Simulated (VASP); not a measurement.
Write the native input for VASP 6.6.1 that does the following.

```yaml
Task: single point
Functional: PBE
Potentials_or_basis: VASP PAW PBE potentials, release 64 (Ge_d, Mo_sv, W_sv)
Cutoff: 520 eV
k_mesh: 4 × 4 × 2
Occupations: gaussian, width 0.1 eV
Spin: no spin polarisation
Dipole_correction: no
Further_INCAR_settings: ALGO = Normal; EDIFF = 1e-07; NBANDS = 96
```

The structure of Ge8Mo3W lies in POSCAR:

```
Ge8Mo3W
1.0
    5.0577613100      0.0000000000      0.0000000000
    0.0000000000      5.0577613100      0.0000000000
    0.0000000000      0.0000000000      8.8180365900
Ge Mo W
8 3 1
Direct
    0.0000000000      0.5000000000      0.6616742600
    0.0000000000      0.0000000000      0.1616742600
    0.5000000000      0.5000000000      0.1616742600
    0.5000000000      0.0000000000      0.6616742600
    0.0000000000      0.5000000000      0.3383257400
    0.0000000000      0.0000000000      0.8383257400
    0.5000000000      0.5000000000      0.8383257400
    0.5000000000      0.0000000000      0.3383257400
    0.0000000000      0.5000000000      0.0000000000
    0.5000000000      0.5000000000      0.5000000000
    0.5000000000      0.0000000000      0.0000000000
    0.0000000000      0.0000000000      0.5000000000
```

The input as run:

INCAR

```
PREC     = Accurate       # precision mode
ENCUT    = 520            # plane-wave cutoff, eV
EDIFF    = 1E-7           # SCF threshold, eV
ISMEAR   = 0              # smearing method
SIGMA    = 0.1            # smearing width, eV
LREAL    = False          # projectors in reciprocal space
LASPH    = True           # aspherical terms in the spheres
NELM     = 80             # most SCF steps
ALGO     = Normal         # electronic algorithm
ISIF     = 2              # what is computed and relaxed
LWAVE    = False          # write WAVECAR
LCHARG   = True           # write CHGCAR
GGA      = PE             # functional
LELF     = True           # ELF
LVHAR    = True         
NBANDS   = 96             # bands
```

KPOINTS

```
Automatic mesh
0
Gamma
  4 4 2
```

Potentials or basis: VASP PAW PBE potentials, release 64 (Ge_d, Mo_sv, W_sv).

Command:

```console
$ cat potpaw_PBE.64/Ge_d/POTCAR potpaw_PBE.64/Mo_sv/POTCAR potpaw_PBE.64/W_sv/POTCAR > POTCAR
$ mpirun -np 1 vasp_std > vasp.out
```

Results of the run:

```
Pressure               : -20.3 GPa
Largest force          : 0.387 eV/Å
Band gap on the k mesh : zero (bands 84 and 85 overlap by 0.11 eV)
```

Caveat: the cell stands under tension; spin-orbit coupling is left out, which moves the levels of the heavy elements.

It took 6 min on 1 thread of Intel(R) Xeon(R) Platinum 8375C CPU @ 2.90GHz (Ice Lake), on a shared host, peak memory 0.44 GiB.
